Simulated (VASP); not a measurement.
A run of VASP 6.6.1 is set up as follows.

File INCAR:

```
PREC     = Accurate       # precision mode
ENCUT    = 600            # plane-wave cutoff, eV
EDIFF    = 1E-6           # SCF threshold, eV
ISMEAR   = -1             # smearing method
SIGMA    = 0.02           # smearing width, eV
LREAL    = False          # projectors in reciprocal space
LASPH    = True           # aspherical terms in the spheres
NELM     = 120            # most SCF steps
ALGO     = Normal         # electronic algorithm
ISIF     = 2              # what is computed and relaxed
LWAVE    = False          # write WAVECAR
LCHARG   = False          # write CHGCAR
GGA      = PE             # functional
NBANDS   = 17             # bands
GGA_COMPAT= False
```

File KPOINTS:

```
Automatic mesh
0
Gamma
  8 8 8
```

Contents of POSCAR:

```
PbO
1.0
    3.0734985725      0.0000000000      0.0000000000
    0.0000000000      3.0734985725      0.0000000000
    0.0000000000      0.0000000000      3.1793716484
Pb O
1 1
Direct
    0.0000000000      0.0000000000      0.0000000000
    0.5000000000      0.5000000000      0.5000000000
```

Potentials or basis: VASP PAW PBE potentials, release 64 (Pb_d, O).

The run is started by

```console
$ cat potpaw_PBE.64/Pb_d/POTCAR potpaw_PBE.64/O/POTCAR > POTCAR
$ mpirun -np 1 vasp_std > vasp.out
```

Question: Estimate the band gap on the k mesh.

Answer: 0.38 eV (least direct gap 0.64 eV).

Question: What does it give for the pressure?

Answer: 11.9 GPa.

Stress tensor (GPa, compression positive):
```
14.26  0.00  0.00
 0.00 14.26  0.00
 0.00  0.00  7.12
```

Caveat: the cell differs from its parent crystal (biaxial xy strain -3.3%); the stress differs along the axes, from 7 to 14 GPa; the structure was generated, so it needn't be the stable form of PbO; spin-orbit coupling is left out, which moves the levels of the heavy elements. A k mesh can miss the band edges.

Time and hardware: the PBE single point behind this (2 atoms in its input) took 56 s (wall time) on one MPI rank of Intel Xeon 8481C. The host was shared with other jobs, which can slow a run.
